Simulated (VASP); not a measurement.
# TiO2 (Fd-3m) in VASP: notebook

Runs on TiO2. Level: PBE+D3(BJ)+U. Tasks: single point, relaxation of cell and atoms.

All numbers are computed with VASP 6.6.1; they aren't measurements. Logs are shortened: lines on timing, memory, paths and dates and some standing lists are left out, and cuts for length are marked.

## Step 1: The cell of the first run

It takes space group Fd-3m (No. 227, cubic). The conventional cell has a = 8.436 Å, b = 8.436 Å, c = 8.436 Å, α = 90.00°, β = 90.00°, γ = 90.00°. Ti (site symmetry -3m) has 6 O at 1.98 Å within 2.6 Å. Within 2.6 Å of O (site symmetry 3m) lie 3 Ti at 1.98 Å and 3 O at 2.60 Å.

## Step 2: Single point, PBE+D3(BJ)+U (atoms taken out, then relaxed in part)

Input file INCAR:

```
PREC     = Accurate       # precision mode
ENCUT    = 520            # plane-wave cutoff, eV
EDIFF    = 1E-6           # SCF threshold, eV
ISMEAR   = 0              # smearing method
SIGMA    = 0.1            # smearing width, eV
LREAL    = False          # projectors in reciprocal space
LASPH    = True           # aspherical terms in the spheres
NELM     = 150            # most SCF steps
ALGO     = Normal         # electronic algorithm
ISIF     = 2              # what is computed and relaxed
LWAVE    = False          # write WAVECAR
LCHARG   = False          # write CHGCAR
LMAXMIX  = 4              # l up to which the mixer works
LDAU     = True           # DFT+U
LDAUTYPE = 2            
LDAUL    = 2 -1           # shell
LDAUU    = 4 0            # U, eV
LDAUJ    = 0 0          
LDAUPRINT= 1            
GGA      = PE             # functional
IVDW     = 12             # dispersion correction
NBANDS   = 60             # bands
```

Input file KPOINTS:

```
Automatic mesh
0
Gamma
  4 4 4
```

Input file POSCAR:

```
TiO2
1.0
    0.0000000000      4.2180916685      4.2180916685
    4.2180916685      0.0000000000      4.2180916685
    4.2180916685      4.2180916685      0.0000000000
Ti O
4 8
Direct
    0.6250000000      0.6250000000      0.6250000000
    0.1250000000      0.6250000000      0.6250000000
    0.6250000000      0.6250000000      0.1250000000
    0.6250000000      0.1250000000      0.6250000000
    0.3910749476      0.3910749476      0.3910749476
    0.4232248427      0.8589250524      0.8589250524
    0.3910749476      0.3910749476      0.8267751573
    0.8589250524      0.4232248427      0.8589250524
    0.8267751573      0.3910749476      0.3910749476
    0.8589250524      0.8589250524      0.8589250524
    0.3910749476      0.8267751573      0.3910749476
    0.8589250524      0.8589250524      0.4232248427
```

Potentials or basis: VASP PAW PBE potentials, release 64 (Ti_sv, O).

On the command line:

```
> cat potpaw_PBE.64/Ti_sv/POTCAR potpaw_PBE.64/O/POTCAR > POTCAR
> mpirun -np 1 vasp_std > vasp.out
```

OUTCAR:

```text
PREC = Accurate
   ENCUT = 520
   EDIFF = 1E-6
   ISMEAR = 0
   LREAL = False
   LASPH = True
   NELM = 150
   ISIF = 2
   GGA = PE
   IVDW = 12
 IVDW          = 12

 ion  position               nearest neighbor table
   1  0.625  0.625  0.625-   7 1.98  12 1.98   8 1.98   9 1.98  11 1.98   6 1.98
   2  0.125  0.625  0.625-   5 1.98  10 1.98   8 1.98   7 1.98  11 1.98  12 1.98
   3  0.625  0.625  0.125-   5 1.98  10 1.98   8 1.98   9 1.98   6 1.98  11 1.98
   4  0.625  0.125  0.625-   5 1.98  10 1.98   7 1.98   9 1.98   6 1.98  12 1.98
   5  0.391  0.391  0.391-   3 1.98   2 1.98   4 1.98
   6  0.423  0.859  0.859-   1 1.98   3 1.98   4 1.98
   7  0.391  0.391  0.827-   1 1.98   2 1.98   4 1.98
   8  0.859  0.423  0.859-   1 1.98   2 1.98   3 1.98
   9  0.827  0.391  0.391-   1 1.98   3 1.98   4 1.98
  10  0.859  0.859  0.859-   3 1.98   2 1.98   4 1.98
  11  0.391  0.827  0.391-   1 1.98   2 1.98   3 1.98
  12  0.859  0.859  0.423-   1 1.98   2 1.98   4 1.98

  LATTYP: Found a face centered cubic cell.
 ALAT       =     8.4361833370

  Lattice vectors:

 A1 = (   0.0000000000,   4.2180916685,   4.2180916685)
 A2 = (   4.2180916685,   0.0000000000,   4.2180916685)
 A3 = (   4.2180916685,   4.2180916685,   0.0000000000)

Analysis of symmetry for initial positions (statically):
=====================================================================
 Subroutine PRICEL returns:
 Original cell was already a primitive cell.

 Routine SETGRP: Setting up the symmetry group for a
 face centered cubic supercell.

 Subroutine GETGRP returns: Found 48 space group operations
 (whereof 24 operations were pure point group operations)
 out of a pool of 48 trial point group operations.

The static configuration has the point symmetry T_d .
 The point group associated with its full space group is O_h .

Analysis of symmetry for dynamics (positions and initial velocities):
=====================================================================
 Subroutine PRICEL returns:
 Original cell was already a primitive cell.

 Routine SETGRP: Setting up the symmetry group for a
 face centered cubic supercell.

 Subroutine GETGRP returns: Found 48 space group operations
 (whereof 24 operations were pure point group operations)
 out of a pool of 48 trial point group operations.

The dynamic configuration has the point symmetry T_d .
 The point group associated with its full space group is O_h .

 Subroutine INISYM returns: Found 48 space group operations
 (whereof 24 operations are pure point group operations),
 and found     1 'primitive' translations

----------------------------------------------------------------------------------------

                                     Primitive cell

  volume of cell :     150.0991

  direct lattice vectors                    reciprocal lattice vectors
     0.000000000  4.218091668  4.218091668    -0.118537016  0.118537016  0.118537016
     4.218091668  0.000000000  4.218091668     0.118537016 -0.118537016  0.118537016
     4.218091668  4.218091668  0.000000000     0.118537016  0.118537016 -0.118537016

  length of vectors
     5.965282445  5.965282445  5.965282445     0.205312134  0.205312134  0.205312134

  position of ions in fractional coordinates (direct lattice)
     0.625000000  0.625000000  0.625000000
     0.125000000  0.625000000  0.625000000
     0.625000000  0.625000000  0.125000000
     0.625000000  0.125000000  0.625000000
     0.391074948  0.391074948  0.391074948
     0.423224843  0.858925052  0.858925052
     0.391074948  0.391074948  0.826775157
     0.858925052  0.423224843  0.858925052
     0.826775157  0.391074948  0.391074948
     0.858925052  0.858925052  0.858925052
     0.391074948  0.826775157  0.391074948
     0.858925052  0.858925052  0.423224843

  ion indices of the primitive-cell ions
   primitive index   ion index
[... 33 lines left out ...]

 Subroutine IBZKPT returns following result:
 ===========================================

 Found      8 irreducible k-points:

 Following reciprocal coordinates:
            Coordinates               Weight
  0.000000  0.000000  0.000000      1.000000
  0.250000  0.000000  0.000000      8.000000
  0.500000  0.000000  0.000000      4.000000
  0.250000  0.250000  0.000000      6.000000
  0.500000  0.250000  0.000000     24.000000
 -0.250000  0.250000  0.000000     12.000000
  0.500000  0.500000  0.000000      3.000000
 -0.250000  0.500000  0.250000      6.000000
   k-points           NKPTS =      8   k-points in BZ     NKDIM =      8   number of bands    NBANDS=     60
   number of dos      NEDOS =    301   number of ions     NIONS =     12
   total plane-waves  NPLWV = 110592
   dimension x,y,z NGX =    48 NGY =   48 NGZ =   48
   dimension x,y,z NGXF=    96 NGYF=   96 NGZF=   96
   ions per type =               4   8
   NGX,Y,Z   is equivalent  to a cutoff of  13.38, 13.38, 13.38 a.u.
   NGXF,Y,Z  is equivalent  to a cutoff of  26.75, 26.75, 26.75 a.u.
 SYSTEM =  unknown system
   PREC   = accura    normal or accurate (medium, high low for compatibility)
   ISTART =      0    job   : 0-new  1-cont  2-samecut
   ICHARG =      2    charge: 1-file 2-atom 10-const
   ISPIN  =      1    spin polarized calculation?
   LNONCOLLINEAR =      F non collinear calculations
   LSORBIT =      F    spin-orbit coupling
   LASPH  =      T    aspherical Exc in radial PAW
   ENCUT  =  520.0 eV  38.22 Ry    6.18 a.u.  11.09 11.09 11.09*2*pi/ulx,y,z
   NELM   =    150;   NELMIN=  2; NELMDL= -5     # of ELM steps
   EDIFF  = 0.1E-05   stopping-criterion for ELM
   LREAL  =      F    real-space projection
   EDIFFG = 0.1E-04   stopping-criterion for IOM
   NSW    =      0    number of steps for IOM
   IBRION =     -1    ionic relax: 0-MD 1-quasi-New 2-CG
   NFREE  =      0    steps in history (QN), initial steepest desc. (CG)
   ISIF   =      2    stress and relaxation
   ISYM   =      2    0-nonsym 1-usesym 2-fastsym
   POTIM  = 0.5000    time-step for ionic-motion
   TEBEG  =    0.0;   TEEND  =   0.0 temperature during run
   PSTRESS=    0.0 pullay stress
   NELECT =      96.0000    total number of electrons
   NUPDOWN=      -1.0000    fix difference up-down
   EMIN   =  10.00;   EMAX   =-10.00  energy-range for DOS
   EFERMI =   0.00;   METHOD = LEGACY
   ISMEAR =     0;   SIGMA  =   0.10  broadening in eV -4-tet -1-fermi 0-gaus
   EFERMI_NEDOS =   21; number of points for ismear=-14 and -15
   IALGO  =     38    algorithm
   IMIX   =      4    mixing-type and parameters
     AMIX     =   0.40;   BMIX     =  1.00
     AMIX_MAG =   1.60;   BMIX_MAG =  1.00
  volume/ion in A,a.u.               =      12.51        84.41
  Fermi-wavevector in a.u.,A,eV,Ry     =   1.410498  2.665455 27.068865  1.989505
  Thomas-Fermi vector in A             =   2.532446
   LORBIT       =      0    0 simple, 1 ext, 2 COOP (PROOUT), +10 PAW based schemes
 LDA+U is selected, type is set to LDAUTYPE =  2
   angular momentum for each species LDAUL =     2   -1
   U (eV)           for each species LDAUU =   4.0  0.0
   J (eV)           for each species LDAUJ =   0.0  0.0
   GGA     = PE    functional components
   LHFCALC =     F    Hartree Fock is set to
   AEXX    =    0.0000 exact exchange contribution
   IVDW    =    12    specifies the selected vdW correction
   LEPSILON=     F    determine dielectric tensor
   LRPA    =     F    only Hartree local field effects (RPA)
 non-spin polarized calculation
 Gauss-broadening in eV      SIGMA  =   0.10
  energy-cutoff  :      520.00
  volume of cell :      150.10
 maximum number of plane-waves:      4088
 NGX is ok and might be reduce to    48
   NGX = 23   NGY = 23   NGZ = 23

atom =   1  type =  1  l = 2

 onsite density matrix

spin component  1
[... 116 lines left out ...]
  o =  0.0860  v = -0.0612 -0.6699  0.0086 -0.7311  0.1132  0.0000  0.0000  0.0000  0.0000  0.0000      0.0000  0.0000  0.0000  0.0000  0.0000  0.0000  0.0000  0.0000  0.0000  0.0000
  o =  0.0860  v =  0.0000  0.0000  0.0000  0.0000  0.0000 -0.0612 -0.6699  0.0086 -0.7311  0.1132      0.0000  0.0000  0.0000  0.0000  0.0000  0.0000  0.0000  0.0000  0.0000  0.0000
  o =  0.0860  v =  0.0000  0.0000  0.0000  0.0000  0.0000  0.8089 -0.4575 -0.1132  0.3514  0.0086      0.0000  0.0000  0.0000  0.0000  0.0000  0.0000  0.0000  0.0000  0.0000  0.0000
  o =  0.0860  v =  0.8089 -0.4575 -0.1132  0.3514  0.0086  0.0000  0.0000  0.0000  0.0000  0.0000      0.0000  0.0000  0.0000  0.0000  0.0000  0.0000  0.0000  0.0000  0.0000  0.0000
  o =  0.1117  v =  0.5774  0.5774 -0.0000 -0.5774 -0.0000  0.0000  0.0000  0.0000  0.0000  0.0000      0.0000  0.0000  0.0000  0.0000  0.0000  0.0000  0.0000  0.0000  0.0000  0.0000
  o =  0.1117  v =  0.0000  0.0000  0.0000  0.0000  0.0000  0.5774  0.5774 -0.0000 -0.5774 -0.0000      0.0000  0.0000  0.0000  0.0000  0.0000  0.0000  0.0000  0.0000  0.0000  0.0000
  o =  0.2682  v = -0.0000  0.0803  0.0000  0.0803  0.9935  0.0000  0.0000  0.0000  0.0000  0.0000      0.0000  0.0000  0.0000  0.0000  0.0000  0.0000  0.0000  0.0000  0.0000  0.0000
  o =  0.2682  v =  0.0000  0.0000  0.0000  0.0000  0.0000 -0.0000  0.0803  0.0000  0.0803  0.9935      0.0000  0.0000  0.0000  0.0000  0.0000  0.0000  0.0000  0.0000  0.0000  0.0000
  o =  0.2682  v = -0.0927  0.0463 -0.9935 -0.0463 -0.0000  0.0000  0.0000  0.0000  0.0000  0.0000      0.0000  0.0000  0.0000  0.0000  0.0000  0.0000  0.0000  0.0000  0.0000  0.0000
  o =  0.2682  v =  0.0000  0.0000  0.0000  0.0000  0.0000 -0.0927  0.0463 -0.9935 -0.0463 -0.0000      0.0000  0.0000  0.0000  0.0000  0.0000  0.0000  0.0000  0.0000  0.0000  0.0000

 number of electron      95.9999979 magnetization

 Free energy of the ion-electron system (eV)
  ---------------------------------------------------
  ext. energy  EPLUGINS =         0.00000000
  ---------------------------------------------------
  free energy    TOTEN  =       -94.83746089 eV

  energy without entropy =      -94.83746089  energy(sigma->0) =      -94.83746089

 E-fermi :   2.7554     XC(G=0): -10.1097

 val. band max:        2.2706504290   @ k =   0.5000   0.0000   0.0000
 cond. band min:       4.6277186683   @ k =   0.0000   0.0000   0.0000
 fundamental gap:      2.3570682393
 Fermi energy:         2.7554291217

 k-point     1 :       0.0000    0.0000    0.0000
  band No.  band energies     occupation
      1     -55.0743      2.00000
      2     -55.0056      2.00000
      3     -55.0056      2.00000
      4     -55.0056      2.00000
      5     -31.6674      2.00000
      6     -31.4174      2.00000
[... 493 lines left out ...]
     59       6.7948      0.00000
     60       6.7948      0.00000

------------------------ aborting loop because EDIFF is reached ----------------------------------------

 Edisp (eV)   -2.37959

 E8    (eV) :    -0.9258

  FORCE on cell =-STRESS in cart. coord.  units (eV):
  Direction    XX          YY          ZZ          XY          YZ          ZX
  --------------------------------------------------------------------------------------
  -------------------------------------------------------------------------------------
  Total       3.40396     3.40396     3.40396    -0.00000    -0.00000    -0.00000
  in kB      36.33434    36.33434    36.33434    -0.00000    -0.00000    -0.00000
  external pressure =       36.33 kB  Pullay stress =        0.00 kB

 VOLUME and BASIS-vectors are now :
 -----------------------------------------------------------------------------
  energy-cutoff  :      520.00
  volume of cell :      150.10
      direct lattice vectors                 reciprocal lattice vectors
     0.000000000  4.218091668  4.218091668    -0.118537016  0.118537016  0.118537016
     4.218091668  0.000000000  4.218091668     0.118537016 -0.118537016  0.118537016
     4.218091668  4.218091668  0.000000000     0.118537016  0.118537016 -0.118537016

 POSITION                                       TOTAL-FORCE (eV/Angst)
 -----------------------------------------------------------------------------------
      5.27261      5.27261      5.27261        -0.000000     -0.000000     -0.000000
      5.27261      3.16357      3.16357        -0.000000     -0.000000     -0.000000
      3.16357      3.16357      5.27261        -0.000000     -0.000000     -0.000000
      3.16357      5.27261      3.16357        -0.000000     -0.000000     -0.000000
      3.29918      3.29918      3.29918        -0.234335     -0.234335     -0.234335
      7.24605      5.40823      5.40823         0.234335     -0.234335     -0.234335
      5.13700      5.13700      3.29918         0.234335      0.234335     -0.234335
      5.40823      7.24605      5.40823        -0.234335      0.234335     -0.234335
      3.29918      5.13700      5.13700        -0.234335      0.234335      0.234335
      7.24605      7.24605      7.24605         0.234335      0.234335      0.234335
      5.13700      3.29918      5.13700         0.234335     -0.234335      0.234335
      5.40823      5.40823      7.24605        -0.234335     -0.234335      0.234335
 -----------------------------------------------------------------------------------
    total drift:                                0.000000      0.000000      0.000000

  FREE ENERGIE OF THE ION-ELECTRON SYSTEM (eV)
  ---------------------------------------------------
  free  energy   TOTEN  =       -97.2170514960 eV

  energy  without entropy=      -97.2170514960  energy(sigma->0) =      -97.21705150
```

Run time: 94 s. Hardware: 1 thread of Oxide Virtual Turin-like, shared host; peak memory 0.3 GiB.

What came out:

```
Free energy                : -97.2171 eV
Pressure                   : 3.6 GPa
Largest force              : 0.406 eV/Å
Band gap on the k mesh     : 2.36 eV (least direct gap 2.37 eV)
Dispersion energy per atom : -0.198 eV
```

Forces in eV/Å, atoms in the order of the input:
```
Ti   0.000  0.000  0.000
Ti   0.000  0.000  0.000
Ti   0.000  0.000  0.000
Ti   0.000  0.000  0.000
O   -0.234 -0.234 -0.234
O    0.234 -0.234 -0.234
O    0.234  0.234 -0.234
O   -0.234  0.234 -0.234
O   -0.234  0.234  0.234
O    0.234  0.234  0.234
O    0.234 -0.234  0.234
O   -0.234 -0.234  0.234
```

Eigenvalues of the final occupation matrices:
| site | spin | trace | eigenvalues |
| --- | --- | --- | --- |
| site 1 d | 1 | 0.82 | 0.09 0.09 0.11 0.27 0.27 |
| site 1 d | 2 | 0.82 | 0.09 0.09 0.11 0.27 0.27 |
| site 2 d | 1 | 0.82 | 0.09 0.09 0.11 0.27 0.27 |
| site 2 d | 2 | 0.82 | 0.09 0.09 0.11 0.27 0.27 |
| site 3 d | 1 | 0.82 | 0.09 0.09 0.11 0.27 0.27 |
| site 3 d | 2 | 0.82 | 0.09 0.09 0.11 0.27 0.27 |
| site 4 d | 1 | 0.82 | 0.09 0.09 0.11 0.27 0.27 |
| site 4 d | 2 | 0.82 | 0.09 0.09 0.11 0.27 0.27 |

Caveat: the cell differs from its parent crystal (atoms taken out, then relaxed in part); the cell stands under pressure.

(Continued in part 2 of 2.)
